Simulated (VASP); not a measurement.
Here is a VASP 6.6.1 calculation.

Contents of INCAR:

```
SYSTEM = Ca7F16
  PREC = Accurate
  ENCUT = 520
  EDIFF = 1E-6
  ISMEAR = 0
  SIGMA = 0.05
  LREAL = .False.
  LASPH = .True.
  NELM = 120
  ALGO = Normal
  ISIF = 2
  LWAVE = .False.
  LCHARG = .False.
  GGA = PS
  NBANDS = 108
  GGA_COMPAT = .False.
```

KPOINTS

```
Automatic mesh
0
Gamma
  2 2 2
  0 0 0
```

POSCAR

```
Ca7F16
1.0
    0.0000000000      5.2645000000      5.2645000000
    5.2645000000      0.0000000000      5.2645000000
    5.2645000000      5.2645000000      0.0000000000
Ca F
7 16
Direct
    0.0002304112     -0.0007125083      0.0172320258
    0.0002975591     -0.0007730079      0.4903475164
    0.0311686770      0.5099015101     -0.0189139519
   -0.0305098300      0.4886008168      0.5225656758
    0.5109321873      0.0299917371     -0.0188839396
    0.4895990123     -0.0316267452      0.5226078450
    0.5003722101      0.4991403742      0.3982544401
    0.1369881280      0.1359496628      0.1207670244
    0.3318704530      0.3307843100      0.4027398613
    0.1094189382      0.1084196030      0.6420474879
    0.3959967708      0.3948141324      0.8439901225
    0.1152112261      0.6284590180      0.1447749074
    0.3790923165      0.8642219584      0.3612353500
    0.1353215880      0.6203887359      0.6050586950
    0.3710878526      0.8842666920      0.8889064489
    0.6294116250      0.1141511065      0.1448090987
    0.8653644221      0.3780235540      0.3612153101
    0.6214562637      0.1341949853      0.6050621142
    0.8853241523      0.3701221389      0.8888952417
    0.6687663596      0.6676283598      0.0659393105
    0.8635538038      0.8625428816      0.3942129357
    0.6046654953      0.6035425017      0.6351791243
    0.8911210941      0.8900904169      0.8603356444
```

Potentials or basis: VASP PAW PBE potentials, release 64 (Ca_sv, F).

Launch:

```sh
$ cat potpaw_PBE.64/Ca_sv/POTCAR potpaw_PBE.64/F/POTCAR > POTCAR
$ mpirun -np 1 vasp_std > vasp.out
```

What does it give for the band gap on the k mesh?

Zero (bands 91 and 92 overlap by 0.02 eV).

Predict the largest force.

1.163 eV/Å.

Forces on the atoms (eV/Å):
```
Ca  -0.028 -0.028  0.000
Ca   0.012  0.012  0.000
Ca   0.029 -0.067 -0.056
Ca  -0.067  0.029  0.055
Ca  -0.066  0.029 -0.055
Ca   0.029 -0.066  0.056
Ca   0.825  0.821  0.000
F    0.006  0.006  0.016
F   -0.124 -0.124  0.275
F   -0.018 -0.018  0.086
F   -0.129 -0.130  0.043
F   -0.009 -0.117 -0.048
F    0.018  0.008 -0.001
F    0.018  0.008  0.001
F   -0.009 -0.117  0.048
F   -0.117 -0.009 -0.048
F    0.008  0.019 -0.001
F    0.008  0.019  0.001
F   -0.118 -0.009  0.048
F   -0.125 -0.125 -0.275
F    0.005  0.006 -0.016
F   -0.130 -0.130 -0.043
F   -0.018 -0.017 -0.086
```

Caveat: the k points lie up to 0.52 Å⁻¹ apart; the PAW data sets were made with another functional, which shifts forces and pressure a little.

The PBEsol single point behind this (23 atoms in its input) needed 25 min (wall time) on one MPI rank of AMD EPYC 9755. The host was shared, so the time is rough.
